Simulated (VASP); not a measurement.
# Zr2Si (Fm-3m) in VASP: further runs, part 2 of 2

VASP 6.6.1.

## Step 3: Single point, PBE

This run uses another cell than the first one, of 21.61 Å³/atom, 1.180 times its volume.

INCAR

```
  ALGO = Normal
  EDIFF = 1E-6
  ENCUT = 520
  GGA = PE
  ISIF = 2
  ISMEAR = 0
  LASPH = T
  LCHARG = F
  LREAL = F
  LWAVE = F
  NBANDS = 21
  NELM = 60
  PREC = Accurate
  SIGMA = 0.1
```

KPOINTS

```
k-points
0
Gamma
  6 6 6
```

POSCAR

```
Zr2Si
1.0
    0.0000000000      3.1885796785      3.1885796785
    3.1885796785      0.0000000000      3.1885796785
    3.1885796785      3.1885796785      0.0000000000
Zr Si
2 1
Direct
    0.7500000000      0.7500000000      0.7500000000
    0.2500000000      0.2500000000      0.2500000000
    0.0000000000      0.0000000000      0.0000000000
```

Potentials or basis: VASP PAW PBE potentials, release 64 (Zr_sv, Si).

Started as:

```bash
$ cat potpaw_PBE.64/Zr_sv/POTCAR potpaw_PBE.64/Si/POTCAR > POTCAR
$ mpirun -np 1 vasp_std > vasp.out
```

OUTCAR:

```text
EDIFF = 1E-6
   ENCUT = 520
   GGA = PE
   ISIF = 2
   ISMEAR = 0
   LASPH = T
   LREAL = F
   NELM = 60
   PREC = Accurate

 ion  position               nearest neighbor table
   1  0.750  0.750  0.750-   3 2.76   3 2.76   3 2.76   3 2.76   2 3.19   2 3.19   2 3.19   2 3.19
                             2 3.19   2 3.19
   2  0.250  0.250  0.250-   3 2.76   3 2.76   3 2.76   3 2.76   1 3.19   1 3.19   1 3.19   1 3.19
                             1 3.19   1 3.19
   3  0.000  0.000  0.000-   1 2.76   1 2.76   1 2.76   1 2.76   2 2.76   2 2.76   2 2.76   2 2.76

  LATTYP: Found a face centered cubic cell.
 ALAT       =     6.3771593570

  Lattice vectors:

 A1 = (   0.0000000000,   3.1885796785,   3.1885796785)
 A2 = (   3.1885796785,   0.0000000000,   3.1885796785)
 A3 = (   3.1885796785,   3.1885796785,   0.0000000000)

Analysis of symmetry for initial positions (statically):
=====================================================================
 Subroutine PRICEL returns:
 Original cell was already a primitive cell.

 Routine SETGRP: Setting up the symmetry group for a
 face centered cubic supercell.

 Subroutine GETGRP returns: Found 48 space group operations
[... 156 lines left out ...]

  energy without entropy =      -23.72281366  energy(sigma->0) =      -23.73201186

 E-fermi :   8.1901     XC(G=0): -10.6906

 val. band max:        8.1803604082   @ k =  -0.3333   0.1667   0.0000
 cond. band min:       8.1983756856   @ k =  -0.3333   0.3333   0.1667
 fundamental gap:      0.0180152774
 Fermi energy:         8.1901085501

 k-point     1 :       0.0000    0.0000    0.0000
  band No.  band energies     occupation
      1     -40.5765      2.00000
      2     -40.4254      2.00000
      3     -18.7708      2.00000
      4     -18.7708      2.00000
      5     -18.7708      2.00000
      6     -18.3593      2.00000
[... 373 lines left out ...]
     20      11.6887      0.00000
     21      13.6067      0.00000

------------------------ aborting loop because EDIFF is reached ----------------------------------------

  FORCE on cell =-STRESS in cart. coord.  units (eV):
  Direction    XX          YY          ZZ          XY          YZ          ZX
  --------------------------------------------------------------------------------------
  -------------------------------------------------------------------------------------
  Total        0.0325093      0.0325093      0.0325093      0.0000000      0.0000000     -0.0000000
  in kB        0.8033355      0.8033355      0.8033355      0.0000000      0.0000000     -0.0000000
  external PRESSURE =       0.8033355 kB  Pullay stress =       0.0000000 kB

 VOLUME and BASIS-vectors are now :
 -----------------------------------------------------------------------------
  energy-cutoff  :      520.00
  volume of cell :       64.84
      direct lattice vectors                 reciprocal lattice vectors
     0.000000000  3.188579679  3.188579679    -0.156809630  0.156809630  0.156809630
     3.188579679  0.000000000  3.188579679     0.156809630 -0.156809630  0.156809630
     3.188579679  3.188579679  0.000000000     0.156809630  0.156809630 -0.156809630

 POSITION                                       TOTAL-FORCE (eV/Angst)
 -----------------------------------------------------------------------------------
      4.78287      4.78287      4.78287         0.000000      0.000000      0.000000
      1.59429      1.59429      1.59429        -0.000000      0.000000     -0.000000
      0.00000      0.00000      0.00000         0.000000     -0.000000      0.000000
 -----------------------------------------------------------------------------------
    total drift:                                0.000000      0.000000      0.000000

  FREE ENERGIE OF THE ION-ELECTRON SYSTEM (eV)
  ---------------------------------------------------
  free  energy   TOTEN  =       -23.7412100541 eV

  energy  without entropy=      -23.7228136581  energy(sigma->0) =      -23.73201186
```

OSZICAR:

```text
N       E                     dE             d eps       ncg     rms          rms(c)
DAV:   1     0.228891079814E+03    0.22889E+03   -0.14522E+04   672   0.126E+03
DAV:   2    -0.666190117449E+01   -0.23555E+03   -0.22970E+03   768   0.362E+02
DAV:   3    -0.247133661374E+02   -0.18051E+02   -0.17734E+02  1272   0.725E+01
DAV:   4    -0.254345018805E+02   -0.72114E+00   -0.71937E+00   858   0.145E+01
DAV:   5    -0.254654193979E+02   -0.30918E-01   -0.30915E-01  1044   0.210E+00    0.169E+01
DAV:   6    -0.237872178388E+02    0.16782E+01   -0.50184E+00   801   0.111E+01    0.636E+00
DAV:   7    -0.237385524524E+02    0.48665E-01   -0.99641E-01  1137   0.461E+00    0.201E+00
DAV:   8    -0.237418519645E+02   -0.32995E-02   -0.92042E-02   776   0.173E+00    0.721E-01
DAV:   9    -0.237411162962E+02    0.73567E-03   -0.12738E-02   805   0.677E-01    0.199E-01
DAV:  10    -0.237412127810E+02   -0.96485E-04   -0.12743E-03   954   0.246E-01    0.575E-02
DAV:  11    -0.237412133188E+02   -0.53780E-06   -0.54893E-05   948   0.561E-02    0.171E-02
DAV:  12    -0.237412094774E+02    0.38414E-05   -0.45018E-06   831   0.169E-02    0.447E-03
DAV:  13    -0.237412100541E+02   -0.57668E-06   -0.26513E-07   526   0.433E-03
   1 F= -.23741210E+02 E0= -.23732012E+02  d E =-.183964E-01
```

stdout:

```text
POSCAR found type information on POSCAR ZrSi
 POSCAR found :  2 types and       3 ions
 scaLAPACK will be used
 LDA part: xc-table for (Slater+PW92), standard interpolation
 POSCAR, INCAR and KPOINTS ok, starting setup
 FFT: planning ... GRIDC
 FFT: planning ... GRID_SOFT
 FFT: planning ... GRID
 WAVECAR not read
 entering main loop
```

Run time: 15 s. Hardware: 1 thread of Intel Xeon 6975P-C (Granite Rapids), shared host; peak memory 0.2 GiB.

Results:

| Quantity | Value |
| --- | --- |
| Free energy | -23.7412 eV |
| Pressure | 0.1 GPa |
| Band gap on the k mesh | zero (band 14 reaches 8.31 eV, above the bottom of band 15 at 7.53 eV) |

Levels at points of the mesh, in eV from the Fermi level:
| k point | band 10 | band 11 | band 12 | band 13 | band 14 | band 15 | band 16 | band 17 | band 18 | band 19 |
| --- | --- | --- | --- | --- | --- | --- | --- | --- | --- | --- |
| (0.00, 0.00, 0.00) | -3.28 | -3.28 | -3.28 | -1.59 | -1.59 | 1.81 | 3.62 | 3.62 | 3.62 | 5.70 |
| (0.50, 0.00, 0.00) | -3.60 | -2.28 | -2.28 | 0.07 | 0.07 | 0.90 | 1.30 | 1.30 | 1.32 | 1.48 |
| (0.50, 0.50, 0.00) | -4.27 | -1.58 | -1.30 | -1.30 | -0.97 | -0.66 | 1.77 | 1.77 | 2.29 | 2.29 |

## Step 4: Relaxation of cell and atoms, PBE

INCAR

```
ALGO = Normal
EDIFF = 1E-7
EDIFFG = -0.04
ENCUT = 600
GGA = PE
IBRION = 2
ISIF = 3
ISMEAR = 0
LASPH = T
LCHARG = F
LREAL = F
LWAVE = F
NELM = 80
NSW = 90
PREC = Accurate
SIGMA = 0.1
```

KPOINTS is that of step 3.

POSCAR

```
Zr2Si
1.0
    0.0000000000      3.0175943900      3.0175943900
    3.0175943900      0.0000000000      3.0175943900
    3.0175943900      3.0175943900      0.0000000000
Zr Si
2 1
Direct
    0.7500000000      0.7500000000      0.7500000000
    0.2500000000      0.2500000000      0.2500000000
    0.0000000000      0.0000000000      0.0000000000
```

Started as:

```bash
$ cat potpaw_PBE.64/Zr_sv/POTCAR potpaw_PBE.64/Si/POTCAR > POTCAR
$ mpirun -np 1 vasp_std > vasp.out
```

Wall time 50 s (1 thread of Intel Xeon 6975P-C (Granite Rapids), shared host); peak memory 0.21 GiB.

Results (log left out):

```
Free energy                            : -23.7374 eV
Relaxed volume                         : 21.65 Å³/atom
Relaxed cell                           : a = 4.512 Å, b = 4.512 Å, c = 4.512 Å, α = 60.00°, β = 60.00°, γ = 60.00°
Space group after relaxing (to 0.05 Å) : Fm-3m (No. 225)
Energy gained by relaxing              : 223.4 meV/atom
Ionic steps                            : 4
Pressure after relaxing                : -0.1 GPa
Band gap on the k mesh                 : zero (band 14 reaches 8.29 eV, above the bottom of band 15 at 7.51 eV)
```

Step by step:
| step | energy change (eV) | largest force (eV/Å) | pressure (GPa) | volume (Å³) |
| --- | --- | --- | --- | --- |
| 1 | 0.0000 | 0.0000 | 24.70 | 54.96 |
| 2 | 0.2314 | 0.0000 | -15.31 | 80.62 |
| 3 | -0.6689 | 0.0000 | -0.80 | 65.37 |
| 4 | -0.6701 | 0.0000 | -0.13 | 64.96 |

Final structure:
```
Zr Si
1.0
     0.00000    3.19062    3.19062
     3.19062    0.00000    3.19062
     3.19062    3.19062    0.00000
Zr Si
2 1
Cartesian
  4.7859 4.7859 4.7859
  1.5953 1.5953 1.5953
  0.0000 0.0000 0.0000
```

Levels at points of the mesh, in eV from the Fermi level:
| k point | band 10 | band 11 | band 12 | band 13 | band 14 | band 15 | band 16 | band 17 | band 18 |
| --- | --- | --- | --- | --- | --- | --- | --- | --- | --- |
| (0.00, 0.00, 0.00) | -3.28 | -3.28 | -3.28 | -1.59 | -1.59 | 1.80 | 3.61 | 3.61 | 3.61 |
| (0.50, 0.00, 0.00) | -3.60 | -2.28 | -2.28 | 0.07 | 0.07 | 0.90 | 1.30 | 1.30 | 1.31 |
| (0.50, 0.50, 0.00) | -4.27 | -1.57 | -1.31 | -1.31 | -0.97 | -0.66 | 1.76 | 1.76 | 2.29 |

Caveat: the volume moved by over 15 % at a fixed basis, so the end points are rough.

## Step 5: Summary

| task | cell | cutoff (eV) | gap on the mesh (eV) | pressure (GPa) |
| --- | --- | --- | --- | --- |
| single point | a = 4.268 Å, angles 60.0°, 3 atoms | 520 | none | 24.7 |
| single point | a = 4.509 Å, angles 60.0°, 3 atoms | 520 | none | 0.1 |
| relaxation of cell and atoms | relaxed from a = 4.268 Å, angles 60.0°, 3 atoms | 600 | none | -0.1 |

Alike in all rows: level PBE; potentials or basis VASP PAW PBE potentials, release 64 (Zr_sv, Si); no spin polarisation; k mesh 6 × 6 × 6; smearing gaussian 0.1 eV.

Caveats: the volume moved by over 15 % at a fixed basis, so the end points are rough (some runs).

Absolute energies hang on the potentials; compare differences alone.
